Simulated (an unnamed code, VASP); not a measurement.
**One calculation of TlBr, two programs**

```xyz
2
Lattice="3.9452 0.0000 0.0000 0.0000 3.9452 0.0000 0.0000 0.0000 3.9452" Properties=species:S:1:pos:R:3 pbc="T T T"
Tl    0.0000    0.0000    0.0000
Br    1.9726    1.9726    1.9726
```

Alike in both runs: task single point; functional PBE0; k mesh 4 × 4 × 4; no spin polarisation.

|  | VASP | unnamed code |
| --- | --- | --- |
| version | VASP 6.6.1 | unnamed code |
| potentials or method | VASP PAW PBE potentials, release 64 (Tl_d, Br) | plane waves, PAW |
| plane-wave cutoff (eV) | 400 | 420 |
| occupations | gaussian, width 0.01 eV | fixed |
| valence electrons in the cell | 20 | 20 |

|  | VASP | unnamed code | unnamed code less VASP |
| --- | --- | --- | --- |
| gap on the k mesh at the Fermi level (eV) | 3.14 | 3.09 | -0.045 |
| pressure (GPa) | 1.4 | 1.7 | +0.21 |

The unnamed code's warnings: stress exchange threshold loose, stress scf threshold loose.

Neither program's run includes spin-orbit coupling.

Time and hardware:

|  | VASP | unnamed code |
| --- | --- | --- |
| wall time | not given | 19 s |
| run on | 1 core | 2 threads |
| processor | Intel Xeon Platinum 8259CL (Skylake/Cascade Lake) | AMD EPYC 7R13 (Zen 3) |
| GPUs | none | 1 NVIDIA H100 GPU |
| launch command | `mpirun -np 1 vasp_std > vasp.out` | not recorded |

Each time is that of a single run on a shared host, so it is rough. A time includes anything else that the run computed. The unnamed code was a development build.
